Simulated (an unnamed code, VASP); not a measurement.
**Two plane-wave programs on Bi2Te3**

```
Bi Te
1.0
     5.83846    0.00000    0.00000
     0.00000    5.83846    0.00000
     0.00000    0.00000    5.83846
Bi Te
2 3
Direct
  0.00000 0.00000 0.00000
  0.50000 0.50000 0.50000
  0.00000 0.50000 0.50000
  0.50000 0.00000 0.50000
  0.50000 0.50000 0.00000
```

Alike in both runs: task relaxation of cell and atoms; functional PBE; k mesh 6 × 6 × 6; occupations gaussian, width 0.1 eV; no spin polarisation.

```csv
,VASP,unnamed code
version,VASP 6.6.1,unnamed code
potentials or method,"VASP PAW PBE potentials, release 64 (Bi_d, Te)","scalar-relativistic, plane waves, PAW"
plane-wave cutoff (eV),600,420
valence electrons in the cell,48,78
```

```tsv
	VASP	unnamed code	unnamed code less VASP
gap on the k mesh at the Fermi level, each at its own relaxed structure (eV)	none	none	-
relaxed volume (Å³/atom)	40.22	40.19	-0.033
relaxed length of the cell vector where the two differ most in proportion (Å)	5.859	5.857	-0.0016
```

A gap of «none» marks a metal or a gap that the smearing closes. VASP's potentials hold 48 valence electrons a cell and the unnamed code's 78, so a difference there can come from the potentials and not from the codes.

Spin-orbit coupling is off throughout.

How long it took:

|  | VASP | unnamed code |
| --- | --- | --- |
| wall time | not given | 22 s |
| run on | 1 core | 1 thread |
| processor | Intel Xeon 6975P-C (Granite Rapids) | Intel Xeon 6975P-C (Granite Rapids) |
| launch command | `mpirun -np 1 vasp_std > vasp.out` | `dft run input.yaml --threads 1 --pin off --max-ram 2048MiB --backend cpu --events-out ev --progress --plain --runs-dir out` |

Each time is that of a single run on a shared host, so it is rough. The unnamed code's time covers its whole relaxation, of 3 steps. The unnamed code was a development build. These times show the scale of the cost.
